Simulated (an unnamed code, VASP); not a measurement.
Ba2C: VASP beside the unnamed code

```
CELL_PARAMETERS angstrom
0.00000 3.42319 3.52510
3.42319 0.00000 3.52510
3.42319 3.42319 0.00000
ATOMIC_POSITIONS crystal
C 0.00000 0.00000 0.00000
Ba 0.25000 0.25000 0.25000
Ba 0.75000 0.75000 0.75000
```

Change from the starting cell: epitaxial xy strain -2.4%.

Alike in both runs: task single point; functional HSE06; k mesh 4 × 4 × 4; occupations fermi-dirac, width 0.02 eV; no spin polarisation.

|  | VASP | unnamed code |
| --- | --- | --- |
| version | VASP 6.6.1 | unnamed code |
| potentials or method | VASP PAW PBE potentials, release 64 (C, Ba_sv) | plane waves, PAW |
| plane-wave cutoff (eV) | 520 | 420 |
| valence electrons in the cell | 24 | 24 |

```tsv
	VASP	unnamed code	unnamed code less VASP
pressure (GPa)	3.3	1.8	-1.44
traceless stress, the component that is largest in VASP (GPa)	-1.59	-1.48	+0.108
```

The unnamed code's warnings: filled band counts differ across k points, stress exchange threshold loose, stress scf threshold loose.

The k mesh is coarse, so the values compare programs but aren't converged. Spin-orbit coupling is off throughout.

Time and hardware:

|  | VASP | unnamed code |
| --- | --- | --- |
| wall time | not given | 31 s |
| run on | 1 core | 4 threads |
| processor | AMD EPYC 9R45 (Zen 5) | not recorded |
| launch command | `mpirun -np 1 vasp_std > vasp.out` | `dft run input.yaml --threads 4 --pin off --max-ram 3686MiB --backend cpu --events-out ev --progress --plain --runs-dir out` |

Each time is that of a single run on a shared host, so it is rough. A run may also have computed things that aren't shown. The unnamed code was a development build.
